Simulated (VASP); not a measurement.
Au: single point with PBEsol

The system is Au.

```xyz
2
Lattice="2.8275 0.0000 0.0000 -1.4137 2.4487 0.0000 0.0000 0.0000 4.7580" Properties=species:S:1:pos:R:3 pbc="T T T"
Au    0.0000    1.6325    3.5685
Au    1.4137    0.8162    1.1895
```

This cell differs from its parent crystal: strain -0.025 along x and y, -0.025 along z.

```json
{"Program": "VASP 6.6.1", "Task": "single point", "Functional": "PBEsol", "Potentials or basis": "VASP PAW PBE potentials, release 64 (Au)", "Cutoff": "520 eV", "k mesh": "18 × 18 × 10", "Occupations": "gaussian, width 0.15 eV", "Spin": "no spin polarisation"}
```

The pressure is 6.0 GPa and the band gap on the k mesh is zero (bands 11 and 12 overlap by 7.18 eV).

Stress tensor (GPa, compression positive):
```
6.27 0.00 0.00
0.00 6.27 0.00
0.00 0.00 5.54
```

Levels at points of the mesh, in eV from the Fermi level:
| k point | band 7 | band 8 | band 9 | band 10 | band 11 | band 12 | band 13 | band 14 | band 15 | band 16 |
| --- | --- | --- | --- | --- | --- | --- | --- | --- | --- | --- |
| (0.00, 0.00, 0.00) | -4.40 | -3.64 | -3.64 | -2.19 | -2.19 | -1.37 | 2.84 | 14.57 | 15.69 | 16.82 |
| (0.50, 0.00, 0.00) | -3.88 | -1.94 | -1.84 | -1.64 | 0.39 | 1.69 | 5.83 | 7.39 | 7.61 | 10.45 |
| (0.00, 0.00, 0.50) | -4.77 | -4.77 | -2.68 | -2.68 | -2.68 | -2.68 | 10.81 | 10.81 | 14.90 | 14.90 |
| (0.50, 0.00, 0.50) | -2.48 | -2.48 | -1.72 | -1.72 | 0.36 | 0.36 | 4.19 | 4.19 | 13.34 | 13.34 |

It took 94 s on 1 thread of AMD EPYC 7R13 Processor (Zen 3) (shared host), peak memory 0.2 GiB.

Caveat: the cell differs from its parent crystal (strain -0.025 along x and y, -0.025 along z); the cell stands under pressure; the PAW data sets were made with another functional, which shifts forces and pressure a little; spin-orbit coupling is left out, which moves the levels of the heavy elements.
